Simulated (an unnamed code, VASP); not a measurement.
# One calculation of Pd3I, two programs

```
CELL_PARAMETERS angstrom
-2.17520 2.17520 3.92691
2.17520 -2.17520 3.92691
2.17520 2.17520 -3.92691
ATOMIC_POSITIONS crystal
I 0.00000 0.00000 0.00000
Pd 0.50000 0.50000 0.00000
Pd 0.25000 0.75000 0.50000
Pd 0.75000 0.25000 0.50000
```

Alike in both runs: task single point; functional PBE; k mesh 9 × 9 × 9; occupations fermi-dirac, width 0.05 eV; no spin polarisation.

|  | VASP | unnamed code |
| --- | --- | --- |
| version | VASP 6.6.1 | unnamed code |
| potentials or method | VASP PAW PBE potentials, release 64 (I, Pd) | unnamed-code PAW |
| plane-wave cutoff (eV) | 520 | 420 |
| valence electrons in the cell | 37 | 71 |

The unnamed code gave:

| Property | Result |
| --- | --- |
| gap on the k mesh at the Fermi level (eV) | none |
| pressure (GPa) | -4.2 |
| traceless stress, the component that is largest in VASP (GPa) | -0.24 |

Which values does VASP return?

gap on the k mesh at the Fermi level (eV): none; pressure (GPa): -4.3; traceless stress, the component that is largest in VASP (GPa): -0.25.

A gap of «none» marks a metal or a gap that the smearing closes. VASP's potentials hold 37 valence electrons a cell and the unnamed code's 71, so a difference there can come from the potentials and not from the codes.

Spin-orbit coupling is off throughout.

How long it took:

- unnamed code: 7.7 s of wall time on 2 threads of an Arm Neoverse V2, started by `dft run input.yaml --threads 2 --pin off --max-ram 5120MiB --backend cpu --events-out ev --progress --plain --runs-dir out`.

Each run was timed once on a host shared with other jobs, which can slow it. A run may also have computed things that aren't shown. The unnamed code was a development build. These times show the scale of the cost.
